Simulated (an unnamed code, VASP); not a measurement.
## One calculation of LiH5, two programs

```
Li H
1.0
     7.46575    0.00000    0.00000
     0.00000    2.35543    1.66152
     0.00000   -2.35543    1.66152
Li H
1 5
Direct
  0.50000 0.63484 0.63484
  0.10597 0.10931 0.58830
  0.89403 0.58830 0.10931
  0.10597 0.58830 0.10931
  0.89403 0.10931 0.58830
  0.00000 0.70281 0.70281
```

Alike in both runs: task relaxation of cell and atoms; functional PBE; k mesh 4 × 6 × 6; occupations gaussian, width 0.1 eV; no spin polarisation.

|  | VASP | unnamed code |
| --- | --- | --- |
| version | VASP 6.6.1 | unnamed code |
| potentials or method | VASP PAW PBE potentials, release 64 (Li_sv, H) | scalar-relativistic, plane waves, PAW |
| plane-wave cutoff (eV) | 750 | 420 |
| valence electrons in the cell | 8 | 8 |

```csv
,VASP,unnamed code,unnamed code less VASP
"gap on the k mesh at the Fermi level, each at its own relaxed structure (eV)",none,none,-
relaxed volume (Å³/atom),5.25,4.82,-0.431
relaxed length of the cell vector where the two differ most in proportion (Å),3.910,3.133,-0.7779
```

A gap of «none» marks a metal or a gap that the smearing closes. One of these differences is far larger than is usual between the two programs; its cause wasn't traced.

The k mesh is coarse, so the values compare programs but aren't converged. Noted on VASP's run: the volume moved by over 15 %.

Run times:

- unnamed code: 53 s of wall time on 1 thread of an Arm Neoverse V2, started by `dft run input.yaml --threads 1 --pin off --max-ram 2048MiB --backend cpu --events-out ev --progress --plain --runs-dir out`.

Each time is that of a single run on a host shared with other jobs, which can slow it. The unnamed code's time covers its whole relaxation, of 25 steps. The unnamed code was a development build. These times show the scale of the cost.
